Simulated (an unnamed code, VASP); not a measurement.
# One calculation of Sb, two programs

```xyz
1
Lattice="0.0000 2.3842 2.3842 2.3842 0.0000 2.3842 2.3842 2.3842 0.0000" Properties=species:S:1:pos:R:3 pbc="T T T"
Sb    0.0000    0.0000    0.0000
```

Alike in both runs: task relaxation of cell and atoms; functional r2SCAN; k mesh 20 × 20 × 20; occupations gaussian, width 0.1 eV; no spin polarisation.

|  | VASP | unnamed code |
| --- | --- | --- |
| version | VASP 6.6.1 | unnamed code |
| potentials or method | VASP PAW PBE potentials, release 64 (Sb) | scalar-relativistic, plane waves, PAW |
| plane-wave cutoff (eV) | 600 | 500 |
| valence electrons in the cell | 5 | 15 |

```tsv
	VASP	unnamed code	unnamed code less VASP
gap on the k mesh at the Fermi level, each at its own relaxed structure (eV)	none	none	-
relaxed volume (Å³/atom)	27.15	27.18	+0.035
relaxed length of the cell vector where the two differ most in proportion (Å)	3.373	3.375	+0.0015
```

VASP's potentials were made for PBE, not for r2SCAN. A gap of «none» marks a metal or a gap that the smearing closes. VASP's potentials hold 5 valence electrons a cell and the unnamed code's 15, so a difference there can come from the potentials and not from the codes.

Neither program's run includes spin-orbit coupling.
